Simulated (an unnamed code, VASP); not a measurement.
# B10N9 in VASP and in the unnamed code

```xyz
19
Lattice="7.5300 0.0000 0.0000 -3.7650 6.5212 0.0000 0.0000 0.0000 12.0000" Properties=species:S:1:pos:R:3 pbc="T T T"
B     0.0021   -0.0047    0.9832
B    -1.2102    2.1540    1.1445
B    -2.5100    4.3831    0.9411
B     2.5079   -0.0047    0.9832
B     1.2550    2.1723    1.0102
B     0.0070    4.3399    0.9764
B     5.0200   -0.0092    0.9739
B     3.7202    2.1540    1.1445
B     2.5030    4.3399    0.9764
B    -2.5100    2.5059    2.5057
N     1.2550    0.7174    1.0027
N     0.0164    2.9016    1.0170
N    -1.2551    5.0650    0.9585
N     3.7593    0.7063    0.9937
N     2.4936    2.9016    1.0170
N     1.2550    5.0689    0.9525
N     6.2807    0.7063    0.9937
N     5.0200    2.9008    0.9872
N     3.7651    5.0650    0.9585
```

Alike in both runs: functional LDA; k mesh 2 × 2 × 1; occupations fermi-dirac, width 0.02 eV; collinear spin.

The unnamed code relaxed the structure, and its values are those at the end. VASP's run is a single point on that final structure, the one shown.

```csv
,VASP,unnamed code
version,VASP 6.6.1,unnamed code
potentials or method,"VASP PAW LDA potentials, release 64 (B, N)","scalar-relativistic, plane waves, PAW"
plane-wave cutoff (eV),520,420
valence electrons in the cell,75,75
```

```tsv
	VASP	unnamed code	unnamed code less VASP
rms of the force components (eV/Å)	0.009	0.004	-0.0045
net moment per atom (μB)	0.05	0.05	0.000
size of the moment on the site where the two differ most (μB)	0.24	0.14	-0.099
```

LDA's correlation is that of Perdew and Zunger in VASP and of Perdew and Wang (1992) in the unnamed code. Site moments also hang on the region over which each program counts them.

The k mesh is coarse, so the values compare programs but aren't converged.

How long it took:

- unnamed code: 26 s of wall time on 2 threads of an Intel Xeon 6975P-C (Granite Rapids), started by `dft run input.yaml --threads 2 --pin off --max-ram 5120MiB --backend cpu --events-out ev --progress --plain --runs-dir out`.

Each time is that of a single run on a shared host, so it is rough. The unnamed code's time covers its whole relaxation, of 7 steps. The unnamed code was a development build.
